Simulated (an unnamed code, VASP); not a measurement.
ZnF2 in VASP and in the unnamed code

```
Zn F
1.0
     3.17745    0.00000    0.00000
    -1.58872    2.75175    0.00000
     0.00000    0.00000    5.10194
Zn F
1 2
Cartesian
  0.0000 0.0000 0.0000
  0.0000 1.8345 0.9778
  1.5887 0.9172 4.1242
```

Alike in both runs: functional PBE; k mesh 14 × 14 × 8; occupations fermi-dirac, width 0.05 eV; no spin polarisation.

The unnamed code relaxed the structure, and its values are those at the end. VASP's run is a single point on that final structure, the one shown.

```csv
,VASP,unnamed code
version,VASP 6.6.1,unnamed code
potentials or method,"VASP PAW PBE potentials, release 64 (Zn, F)","PAW with the unnamed code's default frozen-core files, scalar-relativistic"
plane-wave cutoff (eV),520,420
valence electrons in the cell,26,26
```

The unnamed code gave:

```
pressure (GPa)                     : 0.0
rms of the force components (eV/Å) : 0.000
```

Which values does VASP return?

Pressure (GPa): 0.4; rms of the force components (eV/Å): 0.024.
